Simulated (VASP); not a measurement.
# GaSb (sol2) (Imm2) in VASP: relaxation of the atoms with PBEsol

Aim: the relaxation of the atoms of GaSb (sol2) with PBEsol.

Program: VASP 6.6.1. These are calculated values, not measurements. Logs are shortened: lines on timing, memory, paths and dates and some standing lists are left out, and cuts for length are marked.

### 1 The cell of the first run

Symmetry: Imm2, No. 44, orthorhombic system. The conventional cell has a = 4.315 Å, b = 4.365 Å, c = 6.094 Å, α = 90.00°, β = 90.00°, γ = 90.00°. Within 3.5 Å of Ga (site symmetry mm2) lie 4 Sb at 2.65 to 2.66 Å. Sb (site symmetry mm2) has 4 Ga at 2.65 to 2.66 Å within 3.5 Å.

### 2 Relaxation of the atoms, PBEsol (strained cell)

INCAR reads:

```
ALGO = Normal
EDIFF = 1E-7
EDIFFG = -0.002
ENCUT = 450
GGA = PS
GGA_COMPAT = False
IBRION = 2
ISIF = 2
ISMEAR = 0
LASPH = True
LCHARG = False
LREAL = False
LWAVE = False
NELM = 120
NELMIN = 4
NSW = 60
PREC = Accurate
SIGMA = 0.1
```

KPOINTS reads:

```
k-points
0
Gamma
  10 10 10
```

POSCAR reads:

```
GaSb
1.0
    0.0176555949      3.0687982605      3.0467571051
    3.0687982605      0.0176555949      3.0467571051
    3.0864538554      3.0864538554      0.0000000000
Ga Sb
1 1
Direct
    0.0009198662      0.0009198662     -0.0009198662
    0.2490801338      0.2490801338      0.2509198662
```

Potentials or basis: VASP PAW PBE potentials, release 64 (Ga_d, Sb).

Started as:

```bash
cat potpaw_PBE.64/Ga_d/POTCAR potpaw_PBE.64/Sb/POTCAR > POTCAR
mpirun -np 1 vasp_std > vasp.out
```

OUTCAR:

```text
EDIFF = 1E-7
   EDIFFG = -0.002
   ENCUT = 450
   GGA = PS
   IBRION = 2
   ISIF = 2
   ISMEAR = 0
   LASPH = True
   LREAL = False
   NELM = 120
   NELMIN = 4
   NSW = 60
   PREC = Accurate

 ion  position               nearest neighbor table
   1  0.001  0.001  0.999-   2 2.65   2 2.65   2 2.66   2 2.66
   2  0.249  0.249  0.251-   1 2.65   1 2.65   1 2.66   1 2.66

  LATTYP: Found a body centered orthorhombic cell.
 ALAT       =     4.3149673384
 B/A-ratio  =     1.0115731035
 C/A-ratio  =     1.4121808422

  Lattice vectors:

 A1 = (   3.0687982605,   0.0176555949,  -3.0467571051)
 A2 = (  -3.0687982605,  -0.0176555949,  -3.0467571051)
 A3 = (   0.0176555949,   3.0687982605,   3.0467571051)

Analysis of symmetry for initial positions (statically):
=====================================================================
 Subroutine PRICEL returns:
 Original cell was already a primitive cell.

 Routine SETGRP: Setting up the symmetry group for a
 body centered orthorhombic supercell.

 Subroutine GETGRP returns: Found  4 space group operations
 (whereof  4 operations were pure point group operations)
 out of a pool of  8 trial point group operations.

The static configuration has the point symmetry C_2v.

Analysis of symmetry for dynamics (positions and initial velocities):
=====================================================================
 Subroutine PRICEL returns:
 Original cell was already a primitive cell.

 Routine SETGRP: Setting up the symmetry group for a
 body centered orthorhombic supercell.

 Subroutine GETGRP returns: Found  4 space group operations
 (whereof  4 operations were pure point group operations)
 out of a pool of  8 trial point group operations.

The dynamic configuration has the point symmetry C_2v.

 Subroutine INISYM returns: Found  4 space group operations
 (whereof  4 operations are pure point group operations),
 and found     1 'primitive' translations

----------------------------------------------------------------------------------------

                                     Primitive cell

  volume of cell :      57.3839

  direct lattice vectors                    reciprocal lattice vectors
     0.017655595  3.068798260  3.046757105    -0.163873032  0.163873032  0.164108914
     3.068798260  0.017655595  3.046757105     0.163873032 -0.163873032  0.164108914
     3.086453855  3.086453855  0.000000000     0.161998210  0.161998210 -0.164108914

  length of vectors
     4.324414798  4.324414798  4.364904902     0.283972669  0.283972669  0.281813016

  position of ions in fractional coordinates (direct lattice)
     0.000919866  0.000919866  0.999080134
     0.249080134  0.249080134  0.250919866

  ion indices of the primitive-cell ions
   primitive index   ion index
                 1           1
                 2           2

----------------------------------------------------------------------------------------

 KPOINTS: k-points

Automatic generation of k-mesh.
 Grid dimensions read from file:
 generate k-points for:   10   10   10

 Generating k-lattice:

  Cartesian coordinates                     Fractional coordinates (reciprocal lattice)
    -0.016387303  0.016387303  0.016410891     0.100000000  0.000000000  0.000000000
     0.016387303 -0.016387303  0.016410891     0.000000000  0.100000000  0.000000000
     0.016199821  0.016199821 -0.016410891    -0.000000000 -0.000000000  0.100000000

  Length of vectors
     0.028397267  0.028397267  0.028181302

  Shift w.r.t. Gamma in fractional coordinates (k-lattice)
     0.000000000  0.000000000  0.000000000

 Subroutine IBZKPT returns following result:
 ===========================================

 Found    171 irreducible k-points:

 Following reciprocal coordinates:
            Coordinates               Weight
  0.000000  0.000000  0.000000      1.000000
  0.100000  0.000000  0.000000      4.000000
  0.200000  0.000000  0.000000      4.000000
  0.300000  0.000000  0.000000      4.000000
  0.400000 -0.000000  0.000000      4.000000
  0.500000  0.000000  0.000000      2.000000
[... 16 lines left out ...]
  0.300000  0.300000  0.000000      2.000000
  0.400000  0.300000  0.000000      4.000000
 [... further k-points ...]
   k-points           NKPTS =    171   k-points in BZ     NKDIM =    171   number of bands    NBANDS=     13
   number of dos      NEDOS =    301   number of ions     NIONS =      2
   total plane-waves  NPLWV =  27000
   dimension x,y,z NGX =    30 NGY =   30 NGZ =   30
   dimension x,y,z NGXF=    60 NGYF=   60 NGZF=   60
   ions per type =               1   1
   NGX,Y,Z   is equivalent  to a cutoff of  11.53, 11.53, 11.43 a.u.
   NGXF,Y,Z  is equivalent  to a cutoff of  23.07, 23.07, 22.85 a.u.
 SYSTEM =  unknown system
   PREC   = accura    normal or accurate (medium, high low for compatibility)
   ISTART =      0    job   : 0-new  1-cont  2-samecut
   ICHARG =      2    charge: 1-file 2-atom 10-const
   ISPIN  =      1    spin polarized calculation?
   LNONCOLLINEAR =      F non collinear calculations
   LSORBIT =      F    spin-orbit coupling
   LASPH  =      T    aspherical Exc in radial PAW
   ENCUT  =  450.0 eV  33.07 Ry    5.75 a.u.   7.48  7.48  7.55*2*pi/ulx,y,z
   NELM   =    120;   NELMIN=  4; NELMDL= -5     # of ELM steps
   EDIFF  = 0.1E-06   stopping-criterion for ELM
   LREAL  =      F    real-space projection
   EDIFFG = -.2E-02   stopping-criterion for IOM
   NSW    =     60    number of steps for IOM
   IBRION =      2    ionic relax: 0-MD 1-quasi-New 2-CG
   NFREE  =      1    steps in history (QN), initial steepest desc. (CG)
   ISIF   =      2    stress and relaxation
   ISYM   =      2    0-nonsym 1-usesym 2-fastsym
   POTIM  = 0.5000    time-step for ionic-motion
   TEBEG  =    0.0;   TEEND  =   0.0 temperature during run
   PSTRESS=    0.0 pullay stress
   NELECT =      18.0000    total number of electrons
   NUPDOWN=      -1.0000    fix difference up-down
   EMIN   =  10.00;   EMAX   =-10.00  energy-range for DOS
   EFERMI =   0.00;   METHOD = LEGACY
   ISMEAR =     0;   SIGMA  =   0.10  broadening in eV -4-tet -1-fermi 0-gaus
   EFERMI_NEDOS =   21; number of points for ismear=-14 and -15
   IALGO  =     38    algorithm
   IMIX   =      4    mixing-type and parameters
     AMIX     =   0.40;   BMIX     =  1.00
     AMIX_MAG =   1.60;   BMIX_MAG =  1.00
  volume/ion in A,a.u.               =      28.69       193.62
  Fermi-wavevector in a.u.,A,eV,Ry     =   1.112335  2.102008 16.834342  1.237289
  Thomas-Fermi vector in A             =   2.248908
   LORBIT       =      0    0 simple, 1 ext, 2 COOP (PROOUT), +10 PAW based schemes
   GGA     = PS    functional components
   LHFCALC =     F    Hartree Fock is set to
   AEXX    =    0.0000 exact exchange contribution
   IVDW    =     0    specifies the selected vdW correction
   LEPSILON=     F    determine dielectric tensor
   LRPA    =     F    only Hartree local field effects (RPA)
 conjugate gradient relaxation of ions
 non-spin polarized calculation
 Gauss-broadening in eV      SIGMA  =   0.10
  energy-cutoff  :      450.00
  volume of cell :       57.38
 maximum number of plane-waves:      1269
 NGX is ok and might be reduce to    30
   NGX = 15   NGY = 15   NGZ = 15

--------------------------------------- Ionic step        1  -------------------------------------------

 number of electron      18.0000005 magnetization

 Free energy of the ion-electron system (eV)
  ---------------------------------------------------
  ext. energy  EPLUGINS =         0.00000000
  ---------------------------------------------------
  free energy    TOTEN  =        -8.15176710 eV

  energy without entropy =       -8.15160195  energy(sigma->0) =       -8.15168452

------------------------ aborting loop because EDIFF is reached ----------------------------------------

  FORCE on cell =-STRESS in cart. coord.  units (eV):
  Direction    XX          YY          ZZ          XY          YZ          ZX
  --------------------------------------------------------------------------------------
  -------------------------------------------------------------------------------------
  Total       -0.1254491     -0.1254491     -0.0161597     -0.1522274      0.0000000      0.0000000
  in kB       -3.5025796     -3.5025796     -0.4511832     -4.2502370      0.0000000      0.0000000
  external PRESSURE =      -2.4854474 kB  Pullay stress =       0.0000000 kB

 VOLUME and BASIS-vectors are now :
 -----------------------------------------------------------------------------
  energy-cutoff  :      450.00
  volume of cell :       57.38
      direct lattice vectors                 reciprocal lattice vectors
     0.017655595  3.068798260  3.046757105    -0.163873032  0.163873032  0.164108914
     3.068798260  0.017655595  3.046757105     0.163873032 -0.163873032  0.164108914
     3.086453855  3.086453855  0.000000000     0.161998210  0.161998210 -0.164108914

 POSITION                                       TOTAL-FORCE (eV/Angst)
 -----------------------------------------------------------------------------------
      3.08645      3.08645      0.00561        -0.000000     -0.000000     -0.006013
      1.54323      1.54323      1.51777         0.000000      0.000000      0.006013
 -----------------------------------------------------------------------------------
    total drift:                                0.000002      0.000002     -0.000863

  FREE ENERGIE OF THE ION-ELECTRON SYSTEM (eV)
  ---------------------------------------------------
  free  energy   TOTEN  =        -8.1517671025 eV

  energy  without entropy=       -8.1516019469  energy(sigma->0) =       -8.15168452

--------------------------------------- Ionic step        2  -------------------------------------------

 number of electron      18.0000005 magnetization

 Free energy of the ion-electron system (eV)
  ---------------------------------------------------
  ext. energy  EPLUGINS =         0.00000000
  ---------------------------------------------------
  free energy    TOTEN  =        -8.15176958 eV

  energy without entropy =       -8.15160391  energy(sigma->0) =       -8.15168675

 E-fermi :   4.7583     XC(G=0):  -9.2566

 val. band max:        4.7450542381   @ k =   0.0000   0.0000   0.0000
 cond. band min:       4.9948019250   @ k =   0.5000   0.0000   0.0000
 fundamental gap:      0.2497476868
 Fermi energy:         4.7583257725

 k-point     1 :       0.0000    0.0000    0.0000
  band No.  band energies     occupation
      1     -10.2861      2.00000
      2     -10.2860      2.00000
      3     -10.2851      2.00000
      4     -10.2363      2.00000
      5     -10.2354      2.00000
      6      -6.7806      2.00000
      7       4.6482      1.88069
      8       4.6649      1.81353
      9       4.7383      1.22280
     10       4.7451      1.14888
     11       7.4259      0.00000
     12       7.4549      0.00000
     13       7.5195      0.00000

 k-point     2 :       0.1000    0.0000    0.0000
  band No.  band energies     occupation
      1     -10.2886      2.00000
      2     -10.2849      2.00000
      3     -10.2842      2.00000
      4     -10.2364      2.00000
      5     -10.2356      2.00000
      6      -6.6768      2.00000
      7       3.1248      2.00000
      8       4.4739      1.99994
      9       4.5593      1.99512
     10       5.6223      0.00000
     11       7.6645      0.00000
     12       7.7149      0.00000
     13       7.8692      0.00000
[... 321 lines left out ...]
 k-point    23 :       0.3000    0.3000    0.0000
  band No.  band energies     occupation
      1     -10.3167      2.00000
      2     -10.2703      2.00000
      3     -10.2698      2.00000
      4     -10.2439      2.00000
      5     -10.2326      2.00000
      6      -5.5915      2.00000
      7      -0.0941      2.00000
      8       2.6369      2.00000
      9       2.7536      2.00000
     10       5.6603      0.00000
     11       7.0193      0.00000
     12      10.9448      0.00000
     13      10.9537      0.00000

 k-point    24 :       0.4000    0.3000    0.0000
  band No.  band energies     occupation
      1     -10.3221      2.00000
      2     -10.2678      2.00000
      3     -10.2667      2.00000
      4     -10.2449      2.00000
      5     -10.2323      2.00000
      6      -5.1613      2.00000
      7      -0.8688      2.00000
      8       2.2266      2.00000
      9       2.4361      2.00000
     10       5.8144      0.00000
     11       6.9622      0.00000
     12      10.8457      0.00000
     13      11.3710      0.00000

 [... further k-points ...]
[... 5 lines left out ...]
  --------------------------------------------------------------------------------------
  -------------------------------------------------------------------------------------
  Total       -0.1255709     -0.1255709     -0.0162402     -0.1561749      0.0000000      0.0000000
  in kB       -3.5059805     -3.5059805     -0.4534308     -4.3604528      0.0000000      0.0000000
  external PRESSURE =      -2.4884640 kB  Pullay stress =       0.0000000 kB

 VOLUME and BASIS-vectors are now :
 -----------------------------------------------------------------------------
  energy-cutoff  :      450.00
  volume of cell :       57.38
      direct lattice vectors                 reciprocal lattice vectors
     0.017655595  3.068798260  3.046757105    -0.163873032  0.163873032  0.164108914
     3.068798260  0.017655595  3.046757105     0.163873032 -0.163873032  0.164108914
     3.086453855  3.086453855  0.000000000     0.161998210  0.161998210 -0.164108914

 POSITION                                       TOTAL-FORCE (eV/Angst)
 -----------------------------------------------------------------------------------
      3.08645      3.08645      0.00532        -0.000000      0.000000     -0.001400
      1.54323      1.54323      1.51806         0.000000      0.000000      0.001400
 -----------------------------------------------------------------------------------
    total drift:                                0.000002      0.000002     -0.000691

  FREE ENERGIE OF THE ION-ELECTRON SYSTEM (eV)
  ---------------------------------------------------
  free  energy   TOTEN  =        -8.1517695849 eV

  energy  without entropy=       -8.1516039059  energy(sigma->0) =       -8.15168675

 reached required accuracy - stopping structural energy minimisation
```

Wall time 1.9 min (1 thread of Intel Xeon 6975P-C, shared host); peak memory 0.26 GiB.

What came out:

* Free energy: -8.1518 eV
* Energy gained by relaxing: 0.0 meV/atom
* Ionic steps: 2
* Pressure after relaxing: -0.2 GPa

Stress tensor (GPa, compression positive):
```
-0.35 -0.44  0.00
-0.44 -0.35  0.00
 0.00  0.00 -0.05
```

Final structure:
```xyz
2
Lattice="0.0177 3.0688 3.0468 3.0688 0.0177 3.0468 3.0865 3.0865 0.0000" Properties=species:S:1:pos:R:3 pbc="T T T"
Ga    3.0865    3.0865    0.0053
Sb    1.5432    1.5432    1.5181
```

Caveat: the cell differs from its parent crystal (strained cell); the PAW data sets were made with another functional, which shifts forces and pressure a little; spin-orbit coupling is left out, which moves the levels of the heavy elements.
